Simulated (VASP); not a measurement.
# CdTeH in VASP: notebook, part 2 of 3

VASP 6.6.1. The steps go on from the part before.

### Step 4. Single point, PBE

INCAR reads:

```
SYSTEM = CdTeH
  PREC = Accurate
  ENCUT = 400
  EDIFF = 1E-6
  ISMEAR = 0
  SIGMA = 0.05
  LREAL = .False.
  LASPH = .True.
  NELM = 120
  ALGO = Normal
  ISIF = 2
  LWAVE = .False.
  LCHARG = .False.
  LDIPOL = .True.
  IDIPOL = 3
  DIPOL = 0.5 0.5 0.337
  GGA = PE
  NBANDS = 28
  GGA_COMPAT = .False.
  NELMDL = -8
```

KPOINTS reads:

```
Automatic mesh
0
Gamma
  6 6 1
  0 0 0
```

POSCAR reads:

```
CdTeH
1.0
    4.6794578624      0.0000000000      0.0000000000
   -2.3397289312      4.0525293848      0.0000000000
    0.0000000000      0.0000000000     22.5807281007
Te Cd H
2 2 2
Direct
    0.0000000000      0.0000000000      0.1771422065
    0.3333333333      0.6666666667      0.3590151309
    0.3333333333      0.6666666667      0.2194433374
    0.6666666667      0.3333333333      0.3800022773
    0.5031885183      0.4968114817      0.4424449051
    0.8301448150      0.1698551850      0.4424449051
```

Potentials or basis: VASP PAW PBE potentials, release 64 (Te, Cd, H).

Run with:

```console
$ cat potpaw_PBE.64/Te/POTCAR potpaw_PBE.64/Cd/POTCAR potpaw_PBE.64/H/POTCAR > POTCAR
$ mpirun -np 1 vasp_std > vasp.out
```

OUTCAR:

```text
SYSTEM = CdTeH
   PREC = Accurate
   ENCUT = 400
   EDIFF = 1E-6
   ISMEAR = 0
   LREAL = .False.
   LASPH = .True.
   NELM = 120
   ISIF = 2
   GGA = PE
   NELMDL = -8

 ion  position               nearest neighbor table
   1  0.000  0.000  0.177-   3 2.87   3 2.87   3 2.87
   2  0.333  0.667  0.359-   4 2.74   4 2.74   4 2.74   3 3.15
   3  0.333  0.667  0.219-   1 2.87   1 2.87   1 2.87   2 3.15
   4  0.667  0.333  0.380-   6 1.93   5 1.93   2 2.74   2 2.74   2 2.74
   5  0.503  0.497  0.442-   4 1.93
   6  0.830  0.170  0.442-   4 1.93

  LATTYP: Found a hexagonal cell.
 ALAT       =     4.6794578624
 C/A-ratio  =     4.8255008945

  Lattice vectors:

 A1 = (   4.6794578624,   0.0000000000,   0.0000000000)
 A2 = (  -2.3397289312,   4.0525293848,   0.0000000000)
 A3 = (   0.0000000000,   0.0000000000,  22.5807281007)

Analysis of symmetry for initial positions (statically):
=====================================================================
 Subroutine PRICEL returns:
 Original cell was already a primitive cell.

 Routine SETGRP: Setting up the symmetry group for a
 hexagonal supercell.

 Subroutine GETGRP returns: Found  2 space group operations
 (whereof  2 operations were pure point group operations)
 out of a pool of 24 trial point group operations.

The static configuration has the point symmetry C_1h.

Analysis of symmetry for dynamics (positions and initial velocities):
=====================================================================
 Subroutine PRICEL returns:
 Original cell was already a primitive cell.

 Routine SETGRP: Setting up the symmetry group for a
 hexagonal supercell.

 Subroutine GETGRP returns: Found  2 space group operations
 (whereof  2 operations were pure point group operations)
 out of a pool of 24 trial point group operations.

The dynamic configuration has the point symmetry C_1h.

 Subroutine INISYM returns: Found  2 space group operations
 (whereof  2 operations are pure point group operations),
 and found     1 'primitive' translations

----------------------------------------------------------------------------------------

                                     Primitive cell

  volume of cell :     428.2128

  direct lattice vectors                    reciprocal lattice vectors
     4.679457862  0.000000000  0.000000000     0.213699969  0.123379735  0.000000000
    -2.339728931  4.052529385  0.000000000     0.000000000  0.246759469  0.000000000
     0.000000000  0.000000000 22.580728101     0.000000000  0.000000000  0.044285552

  length of vectors
     4.679457862  4.679457862 22.580728101     0.246759469  0.246759469  0.044285552

  position of ions in fractional coordinates (direct lattice)
     0.000000000  0.000000000  0.177142207
     0.333333333  0.666666667  0.359015131
     0.333333333  0.666666667  0.219443337
     0.666666667  0.333333333  0.380002277
     0.503188518  0.496811482  0.442444905
     0.830144815  0.169855185  0.442444905

  ion indices of the primitive-cell ions
   primitive index   ion index
                 1           1
                 2           2
                 3           3
                 4           4
                 5           5
[... 41 lines left out ...]
  0.500000  0.333333  0.000000      4.000000
  0.333333  0.333333  0.000000      2.000000
   k-points           NKPTS =     13   k-points in BZ     NKDIM =     13   number of bands    NBANDS=     28
   number of dos      NEDOS =    301   number of ions     NIONS =      6
   total plane-waves  NPLWV = 153600
   dimension x,y,z NGX =    32 NGY =   32 NGZ =  150
   dimension x,y,z NGXF=    64 NGYF=   64 NGZF=  300
   ions per type =               2   2   2
   NGX,Y,Z   is equivalent  to a cutoff of  11.37, 11.37, 11.04 a.u.
   NGXF,Y,Z  is equivalent  to a cutoff of  22.74, 22.74, 22.09 a.u.
 SYSTEM =  CdTeH
   PREC   = accura    normal or accurate (medium, high low for compatibility)
   ISTART =      0    job   : 0-new  1-cont  2-samecut
   ICHARG =      2    charge: 1-file 2-atom 10-const
   ISPIN  =      1    spin polarized calculation?
   LNONCOLLINEAR =      F non collinear calculations
   LSORBIT =      F    spin-orbit coupling
   LASPH  =      T    aspherical Exc in radial PAW
   ENCUT  =  400.0 eV  29.40 Ry    5.42 a.u.   7.63  7.63 36.82*2*pi/ulx,y,z
   NELM   =    120;   NELMIN=  2; NELMDL= -8     # of ELM steps
   EDIFF  = 0.1E-05   stopping-criterion for ELM
   LREAL  =      F    real-space projection
   EDIFFG = 0.1E-04   stopping-criterion for IOM
   NSW    =      0    number of steps for IOM
   IBRION =     -1    ionic relax: 0-MD 1-quasi-New 2-CG
   NFREE  =      0    steps in history (QN), initial steepest desc. (CG)
   ISIF   =      2    stress and relaxation
   ISYM   =      2    0-nonsym 1-usesym 2-fastsym
   POTIM  = 0.5000    time-step for ionic-motion
   TEBEG  =    0.0;   TEEND  =   0.0 temperature during run
   PSTRESS=    0.0 pullay stress
   NELECT =      38.0000    total number of electrons
   NUPDOWN=      -1.0000    fix difference up-down
   EMIN   =  10.00;   EMAX   =-10.00  energy-range for DOS
   EFERMI =   0.00;   METHOD = LEGACY
   ISMEAR =     0;   SIGMA  =   0.05  broadening in eV -4-tet -1-fermi 0-gaus
   EFERMI_NEDOS =   21; number of points for ismear=-14 and -15
   IALGO  =     38    algorithm
   IMIX   =      4    mixing-type and parameters
     AMIX     =   0.40;   BMIX     =  1.00
     AMIX_MAG =   1.60;   BMIX_MAG =  1.00
  volume/ion in A,a.u.               =      71.37       481.62
  Fermi-wavevector in a.u.,A,eV,Ry     =   0.730213  1.379902  7.254774  0.533211
  Thomas-Fermi vector in A             =   1.822127
   LORBIT       =      0    0 simple, 1 ext, 2 COOP (PROOUT), +10 PAW based schemes
   GGA     = PE    functional components
   LHFCALC =     F    Hartree Fock is set to
   AEXX    =    0.0000 exact exchange contribution
   IVDW    =     0    specifies the selected vdW correction
   LEPSILON=     F    determine dielectric tensor
   LRPA    =     F    only Hartree local field effects (RPA)
 non-spin polarized calculation
 Gauss-broadening in eV      SIGMA  =   0.05
  energy-cutoff  :      400.00
  volume of cell :      428.21
 maximum number of plane-waves:      7831
 NGX is ok and might be reduce to    32
   NGX = 15   NGY = 15   NGZ = 73

 dipolmoment           0.000000      0.000000      0.006771 electrons x Angstroem

 number of electron      38.0000020 magnetization

 dipolmoment           0.000000      0.000000     -0.039669 electrons x Angstroem

 Free energy of the ion-electron system (eV)
  ---------------------------------------------------
  ext. energy  EPLUGINS =         0.00000000
  ---------------------------------------------------
  free energy    TOTEN  =       -12.20905445 eV

  energy without entropy =      -12.20728972  energy(sigma->0) =      -12.20817208

 E-fermi :  -2.8317     XC(G=0):  -3.5273

 val. band max:       -2.8399767454   @ k =   0.0000   0.0000   0.0000
 cond. band min:      -2.8229457794   @ k =   0.0000   0.0000   0.0000
 fundamental gap:      0.0170309659
 Fermi energy:        -2.8316778458

 k-point     1 :       0.0000    0.0000    0.0000
  band No.  band energies     occupation
      1     -14.8552      2.00000
      2     -13.0161      2.00000
      3     -12.0824      2.00000
      4     -11.9965      2.00000
      5     -11.8805      2.00000
      6     -11.5798      2.00000
[... 392 lines left out ...]
     27       3.2904      0.00000
     28       4.0428      0.00000

------------------------ aborting loop because EDIFF is reached ----------------------------------------

 vacuum level on the upper side and lower side of the slab       (xc-potential included)        -0.262         0.060

  FORCE on cell =-STRESS in cart. coord.  units (eV):
  Direction    XX          YY          ZZ          XY          YZ          ZX
  --------------------------------------------------------------------------------------
  -------------------------------------------------------------------------------------
  Total       -0.4597906      2.1151497     -2.1414287      2.2299636      0.9620727     -1.6663598
  in kB       -1.7203269      7.9139268     -8.0122512      8.3435085      3.5996380     -6.2347595
  external PRESSURE =      -0.6062171 kB  Pullay stress =       0.0000000 kB

 VOLUME and BASIS-vectors are now :
 -----------------------------------------------------------------------------
  energy-cutoff  :      400.00
  volume of cell :      428.21
      direct lattice vectors                 reciprocal lattice vectors
     4.679457862  0.000000000  0.000000000     0.213699969  0.123379735  0.000000000
    -2.339728931  4.052529385  0.000000000     0.000000000  0.246759469  0.000000000
     0.000000000  0.000000000 22.580728101     0.000000000  0.000000000  0.044285552

 POSITION                                       TOTAL-FORCE (eV/Angst)
 -----------------------------------------------------------------------------------
      0.00000      0.00000      4.00000         0.046519     -0.026858      0.413914
     -0.00000      2.70169      8.10682         0.397361     -0.229417     -0.932585
     -0.00000      2.70169      4.95519         0.003618     -0.002089     -0.292020
      2.33973      1.35084      8.58073         0.440786     -0.254488      1.798544
      1.19225      2.01334      9.99073        -0.104767      0.060487     -0.700826
      3.48721      0.68834      9.99073        -0.783517      0.452364     -0.287027
 -----------------------------------------------------------------------------------
    total drift:                               -0.000217      0.000126      0.000965

  FREE ENERGIE OF THE ION-ELECTRON SYSTEM (eV)
  ---------------------------------------------------
  free  energy   TOTEN  =       -12.2090544457 eV

  energy  without entropy=      -12.2072897201  energy(sigma->0) =      -12.20817208

 vacuum level on the upper side and lower side of the slab         2.463         2.770
```

It took 4.8 min on 1 thread of Intel Xeon 8481C, shared host; peak memory 0.44 GiB.

Results:

* Free energy: -12.2091 eV
* Largest force: 1.869 eV/Å
* Band gap on the k mesh: zero (bands 19 and 20 overlap by 0.13 eV)

Forces in eV/Å, atoms in the order of the input:
```
Te   0.047 -0.027  0.414
Te   0.397 -0.229 -0.933
Cd   0.004 -0.002 -0.292
Cd   0.441 -0.254  1.799
H   -0.105  0.060 -0.701
H   -0.784  0.452 -0.287
```

Levels at points of the mesh, in eV from the Fermi level:
```tsv
k point	band 17	band 18	band 19	band 20	band 21	band 22
(0.00, 0.00, 0.00)	-0.37	-0.01	0.01	0.66	1.09	1.84
(0.50, 0.00, 0.00)	-1.29	-0.88	-0.42	0.48	1.86	2.74
(0.50, 0.50, 0.00)	-1.72	-0.86	-0.63	-0.12	2.36	3.06
```

Caveat: spin-orbit coupling is left out, which moves the levels of the heavy elements.

[end of part 2 of 3]

The gap in the log of VASP goes by the Fermi energy; the results here count the filled bands.